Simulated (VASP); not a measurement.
# BiO4 (Cmmm) in VASP: relaxation of cell and atoms with PBE

Aim: the relaxation of cell and atoms of BiO4 with PBE.

Program: VASP 6.6.1. These are calculated values, not measurements. Logs are shortened: lines on timing, memory, paths and dates and some standing lists are left out, and cuts for length are marked.

**1. The cell of the first run**

Symmetry: Cmmm, No. 65, orthorhombic system. The conventional cell has a = 5.813 Å, b = 6.100 Å, c = 3.961 Å, α = 90.00°, β = 90.00°, γ = 90.00°. Bi (site symmetry mmm) has 16 O at 2.47 to 3.40 Å within 3.5 Å. Within 1.8 Å of O (site symmetry 2) lie 1 O at 1.38 Å.

The cell was generated, and may not be a known phase.

**2. Relaxation of cell and atoms, PBE**

INCAR

```
SYSTEM = BiO4
ALGO = Normal
EDIFF = 1E-7
EDIFFG = -0.01
ENCUT = 600
GGA = PE
GGA_COMPAT = .FALSE.
IBRION = 2
ISIF = 3
ISMEAR = 0
LASPH = .TRUE.
LCHARG = .FALSE.
LREAL = .FALSE.
LWAVE = .FALSE.
NELM = 120
NELMIN = 4
NSW = 100
PREC = Accurate
SIGMA = 0.1
```

KPOINTS

```
k-points
0
G
  8 8 8
  0 0 0
```

POSCAR

```
BiO4
1.0
    2.9063353735     -3.0498582992      0.0000000000
    2.9063353735      3.0498582992      0.0000000000
    0.0000000000      0.0000000000      3.9609667152
Bi O
1 4
Direct
    0.5000000000      0.5000000000      0.0000000000
    0.5000000000      0.0000000000      0.3258055035
    0.0000000000      0.5000000000      0.6741944965
    0.5000000000      0.0000000000      0.6741944965
    0.0000000000      0.5000000000      0.3258055035
```

Potentials or basis: VASP PAW PBE potentials, release 64 (Bi_d, O).

On the command line:

```console
$ cat potpaw_PBE.64/Bi_d/POTCAR potpaw_PBE.64/O/POTCAR > POTCAR
$ mpirun -np 1 vasp_std > vasp.out
```

OUTCAR:

```text
SYSTEM = BiO4
   EDIFF = 1E-7
   EDIFFG = -0.01
   ENCUT = 600
   GGA = PE
   IBRION = 2
   ISIF = 3
   ISMEAR = 0
   LASPH = .TRUE.
   LREAL = .FALSE.
   NELM = 120
   NELMIN = 4
   NSW = 100
   PREC = Accurate

 ion  position               nearest neighbor table
   1  0.500  0.500  0.000-   2 2.47   3 2.47   4 2.47   5 2.47   2 2.47   4 2.47   3 2.47   5 2.47

   2  0.500  0.000  0.326-   4 1.38   1 2.47   1 2.47
   3  0.000  0.500  0.674-   5 1.38   1 2.47   1 2.47
   4  0.500  0.000  0.674-   2 1.38   1 2.47   1 2.47
   5  0.000  0.500  0.326-   3 1.38   1 2.47   1 2.47

  LATTYP: Found a base centered orthorhombic cell.
 ALAT       =     5.8126707470
 B/A-ratio  =     1.0493827818
 C/A-ratio  =     0.6814366214

  Lattice vectors:

 A1 = (   2.9063353735,  -3.0498582992,   0.0000000000)
 A2 = (   2.9063353735,   3.0498582992,   0.0000000000)
 A3 = (   0.0000000000,   0.0000000000,   3.9609667152)

Analysis of symmetry for initial positions (statically):
=====================================================================
 Subroutine PRICEL returns:
 Original cell was already a primitive cell.

 Routine SETGRP: Setting up the symmetry group for a
 base centered orthorhombic supercell.

 Subroutine GETGRP returns: Found  8 space group operations
 (whereof  8 operations were pure point group operations)
 out of a pool of  8 trial point group operations.

The static configuration has the point symmetry D_2h.

Analysis of symmetry for dynamics (positions and initial velocities):
=====================================================================
 Subroutine PRICEL returns:
 Original cell was already a primitive cell.

 Routine SETGRP: Setting up the symmetry group for a
 base centered orthorhombic supercell.

 Subroutine GETGRP returns: Found  8 space group operations
 (whereof  8 operations were pure point group operations)
 out of a pool of  8 trial point group operations.

The dynamic configuration has the point symmetry D_2h.

 Subroutine INISYM returns: Found  8 space group operations
 (whereof  8 operations are pure point group operations),
 and found     1 'primitive' translations

----------------------------------------------------------------------------------------

                                     Primitive cell

  volume of cell :      70.2193

  direct lattice vectors                    reciprocal lattice vectors
     2.906335374 -3.049858299  0.000000000     0.172037957 -0.163942043  0.000000000
     2.906335374  3.049858299  0.000000000     0.172037957  0.163942043  0.000000000
     0.000000000  0.000000000  3.960966715     0.000000000  0.000000000  0.252463621

  length of vectors
     4.212887483  4.212887483  3.960966715     0.237642698  0.237642698  0.252463621

  position of ions in fractional coordinates (direct lattice)
     0.500000000  0.500000000  0.000000000
     0.500000000  0.000000000  0.325805503
     0.000000000  0.500000000  0.674194497
     0.500000000  0.000000000  0.674194497
     0.000000000  0.500000000  0.325805503

  ion indices of the primitive-cell ions
   primitive index   ion index
                 1           1
                 2           2
                 3           3
                 4           4
                 5           5

----------------------------------------------------------------------------------------

 KPOINTS: k-points

Automatic generation of k-mesh.
 Grid dimensions read from file:
 generate k-points for:    8    8    8

 Generating k-lattice:

  Cartesian coordinates                     Fractional coordinates (reciprocal lattice)
     0.021504745 -0.020492755  0.000000000     0.125000000  0.000000000  0.000000000
     0.021504745  0.020492755  0.000000000     0.000000000  0.125000000  0.000000000
     0.000000000  0.000000000  0.031557953     0.000000000  0.000000000  0.125000000

  Length of vectors
     0.029705337  0.029705337  0.031557953

  Shift w.r.t. Gamma in fractional coordinates (k-lattice)
     0.000000000  0.000000000  0.000000000

 Subroutine IBZKPT returns following result:
 ===========================================

 Found    105 irreducible k-points:

 Following reciprocal coordinates:
            Coordinates               Weight
  0.000000  0.000000  0.000000      1.000000
  0.125000  0.000000  0.000000      4.000000
  0.250000  0.000000  0.000000      4.000000
  0.375000  0.000000  0.000000      4.000000
  0.500000  0.000000  0.000000      2.000000
  0.125000  0.125000  0.000000      2.000000
[... 16 lines left out ...]
  0.125000  0.000000  0.125000      8.000000
  0.250000  0.000000  0.125000      8.000000
 [... further k-points ...]
   k-points           NKPTS =    105   k-points in BZ     NKDIM =    105   number of bands    NBANDS=     23
   number of dos      NEDOS =    301   number of ions     NIONS =      5
   total plane-waves  NPLWV =  41472
   dimension x,y,z NGX =    36 NGY =   36 NGZ =   32
   dimension x,y,z NGXF=    72 NGYF=   72 NGZF=   64
   ions per type =               1   4
   NGX,Y,Z   is equivalent  to a cutoff of  14.21, 14.21, 13.43 a.u.
   NGXF,Y,Z  is equivalent  to a cutoff of  28.41, 28.41, 26.86 a.u.
 SYSTEM =  BiO4
   PREC   = accura    normal or accurate (medium, high low for compatibility)
   ISTART =      0    job   : 0-new  1-cont  2-samecut
   ICHARG =      2    charge: 1-file 2-atom 10-const
   ISPIN  =      1    spin polarized calculation?
   LNONCOLLINEAR =      F non collinear calculations
   LSORBIT =      F    spin-orbit coupling
   LASPH  =      T    aspherical Exc in radial PAW
   ENCUT  =  600.0 eV  44.10 Ry    6.64 a.u.   8.41  8.41  7.91*2*pi/ulx,y,z
   NELM   =    120;   NELMIN=  4; NELMDL= -5     # of ELM steps
   EDIFF  = 0.1E-06   stopping-criterion for ELM
   LREAL  =      F    real-space projection
   EDIFFG = -.1E-01   stopping-criterion for IOM
   NSW    =    100    number of steps for IOM
   IBRION =      2    ionic relax: 0-MD 1-quasi-New 2-CG
   NFREE  =      1    steps in history (QN), initial steepest desc. (CG)
   ISIF   =      3    stress and relaxation
   ISYM   =      2    0-nonsym 1-usesym 2-fastsym
   POTIM  = 0.5000    time-step for ionic-motion
   TEBEG  =    0.0;   TEEND  =   0.0 temperature during run
   PSTRESS=    0.0 pullay stress
   NELECT =      39.0000    total number of electrons
   NUPDOWN=      -1.0000    fix difference up-down
   EMIN   =  10.00;   EMAX   =-10.00  energy-range for DOS
   EFERMI =   0.00;   METHOD = LEGACY
   ISMEAR =     0;   SIGMA  =   0.10  broadening in eV -4-tet -1-fermi 0-gaus
   EFERMI_NEDOS =   21; number of points for ismear=-14 and -15
   IALGO  =     38    algorithm
   IMIX   =      4    mixing-type and parameters
     AMIX     =   0.40;   BMIX     =  1.00
     AMIX_MAG =   1.60;   BMIX_MAG =  1.00
  volume/ion in A,a.u.               =      14.04        94.77
  Fermi-wavevector in a.u.,A,eV,Ry     =   1.345687  2.542980 24.638443  1.810874
  Thomas-Fermi vector in A             =   2.473580
   LORBIT       =      0    0 simple, 1 ext, 2 COOP (PROOUT), +10 PAW based schemes
   GGA     = PE    functional components
   LHFCALC =     F    Hartree Fock is set to
   AEXX    =    0.0000 exact exchange contribution
   IVDW    =     0    specifies the selected vdW correction
   LEPSILON=     F    determine dielectric tensor
   LRPA    =     F    only Hartree local field effects (RPA)
 conjugate gradient relaxation of ions
 non-spin polarized calculation
 Gauss-broadening in eV      SIGMA  =   0.10
  energy-cutoff  :      600.00
  volume of cell :       70.22
 maximum number of plane-waves:      2370
 NGX is ok and might be reduce to    36

--------------------------------------- Ionic step        1  -------------------------------------------

 number of electron      39.0000009 magnetization

 Free energy of the ion-electron system (eV)
  ---------------------------------------------------
  ext. energy  EPLUGINS =         0.00000000
  ---------------------------------------------------
  free energy    TOTEN  =       -25.33828168 eV

  energy without entropy =      -25.31803688  energy(sigma->0) =      -25.32815928

------------------------ aborting loop because EDIFF is reached ----------------------------------------

  FORCE on cell =-STRESS in cart. coord.  units (eV):
  Direction    XX          YY          ZZ          XY          YZ          ZX
  --------------------------------------------------------------------------------------
  -------------------------------------------------------------------------------------
  Total       -0.0436602     -0.2328468      0.7808717      0.0000000      0.0000000      0.0000000
  in kB       -0.9961853     -5.3128105     17.8169625      0.0000000      0.0000000      0.0000000
  external PRESSURE =       3.8359889 kB  Pullay stress =       0.0000000 kB
[... 98 lines left out ...]
  FREE ENERGIE OF THE ION-ELECTRON SYSTEM (eV)
  ---------------------------------------------------
  free  energy   TOTEN  =       -25.3417157365 eV

  energy  without entropy=      -25.3214019743  energy(sigma->0) =      -25.33155886

[... ionic steps 4 to 17 ...]

--------------------------------------- Ionic step       18  -------------------------------------------

 number of electron      39.0000013 magnetization

------------------------ aborting loop because EDIFF is reached ----------------------------------------

  FORCE on cell =-STRESS in cart. coord.  units (eV):
  Direction    XX          YY          ZZ          XY          YZ          ZX
  --------------------------------------------------------------------------------------
  -------------------------------------------------------------------------------------
  Total       -0.0385356     -0.0851849      0.1171469     -0.0000000      0.0000000      0.0000000
  in kB       -0.8807253     -1.9468870      2.6773726     -0.0000000      0.0000000      0.0000000
  external PRESSURE =      -0.0500799 kB  Pullay stress =       0.0000000 kB
[... 63 lines left out ...]
  energy  without entropy=      -25.3232435480  energy(sigma->0) =      -25.33377788

--------------------------------------- Ionic step       20  -------------------------------------------

 number of electron      39.0000012 magnetization

 Free energy of the ion-electron system (eV)
  ---------------------------------------------------
  ext. energy  EPLUGINS =         0.00000000
  ---------------------------------------------------
  free energy    TOTEN  =       -25.34444638 eV

  energy without entropy =      -25.32333343  energy(sigma->0) =      -25.33388991

 E-fermi :   3.9737     XC(G=0):  -9.8560

 val. band max:        3.9621304587   @ k =   0.2500   0.0000   0.0000
 cond. band min:       3.9750321295   @ k =   0.5000   0.3750   0.5000
 fundamental gap:      0.0129016708
 Fermi energy:         3.9736519339

 k-point     1 :       0.0000    0.0000    0.0000
  band No.  band energies     occupation
      1     -19.4579      2.00000
      2     -19.1567      2.00000
      3     -19.0993      2.00000
      4     -19.0761      2.00000
      5     -19.0758      2.00000
      6     -19.0321      2.00000
[... 613 lines left out ...]
     22       8.1524      0.00000
     23       8.6875      0.00000

 [... further k-points ...]

------------------------ aborting loop because EDIFF is reached ----------------------------------------

  FORCE on cell =-STRESS in cart. coord.  units (eV):
  Direction    XX          YY          ZZ          XY          YZ          ZX
  --------------------------------------------------------------------------------------
  -------------------------------------------------------------------------------------
  Total       -0.0194380     -0.0417592      0.0491179     -0.0000000      0.0000000      0.0000000
  in kB       -0.4443122     -0.9545304      1.1227357     -0.0000000      0.0000000      0.0000000
  external PRESSURE =      -0.0920356 kB  Pullay stress =       0.0000000 kB
[... 20 lines left out ...]
  FREE ENERGIE OF THE ION-ELECTRON SYSTEM (eV)
  ---------------------------------------------------
  free  energy   TOTEN  =       -25.3444463798 eV

  energy  without entropy=      -25.3233334316  energy(sigma->0) =      -25.33388991

 reached required accuracy - stopping structural energy minimisation
```

It took 38 min on 1 thread of Oxide Virtual Turin-like, shared host; peak memory 0.3 GiB.

What came out:

- Free energy: -25.3444 eV
- Relaxed volume: 14.02 Å³/atom
- Relaxed cell: a = 4.210 Å, b = 4.210 Å, c = 3.954 Å, α = 90.00°, β = 90.00°, γ = 90.15°
- Space group after relaxing (to 0.1 Å): P4/mmm (No. 123)
- Energy gained by relaxing: 1.2 meV/atom
- Ionic steps: 20
- Pressure after relaxing: 0.0 GPa
- Band gap on the k mesh: zero (an odd number of electrons rules out a gap without spin polarisation)

The path:
```csv
step,energy change (eV),largest force (eV/Å),pressure (GPa),volume (Å³)
1,0.0000,0.3369,0.38,70.22
2,0.0269,0.8674,-2.28,70.56
3,-0.0034,0.0076,-0.33,70.30
4,-0.0034,0.0141,-0.32,70.30
5,-0.0039,0.0045,-0.04,70.07
6,-0.0040,0.0003,0.10,69.95
7,-0.0042,0.0080,0.07,69.96
8,-0.0047,0.0309,0.00,70.00
9,-0.0053,0.0772,-0.14,70.08
10,-0.0048,0.1715,-0.40,70.21
11,-0.0053,0.1022,-0.21,70.11
12,-0.0054,0.0960,-0.19,70.11
13,-0.0056,0.0773,-0.15,70.11
14,-0.0058,0.0397,-0.07,70.11
15,-0.0057,0.0359,0.10,70.10
16,-0.0058,0.0097,0.00,70.10
17,-0.0058,0.0092,0.00,70.10
18,-0.0059,0.0077,-0.01,70.10
19,-0.0060,0.0048,-0.01,70.10
20,-0.0062,0.0009,-0.01,70.09
```

Final structure:
```yaml
crystal:
  lattice:
    - [2.97346, -2.98099, 0.00000]
    - [2.97346, 2.98099, 0.00000]
    - [0.00000, 0.00000, 3.95385]
  atoms:
    - { symbol: Bi, position: [0.50000, 0.50000, 0.00000] }
    - { symbol: O, position: [0.50000, 0.00000, 0.32414] }
    - { symbol: O, position: [0.00000, 0.50000, 0.67586] }
    - { symbol: O, position: [0.50000, 0.00000, 0.67586] }
    - { symbol: O, position: [0.00000, 0.50000, 0.32414] }
```

Caveat: spin-orbit coupling is left out, which moves the levels of the heavy elements; an odd number of electrons without spin polarisation forces a metal; a magnetic or distorted state may lie lower.
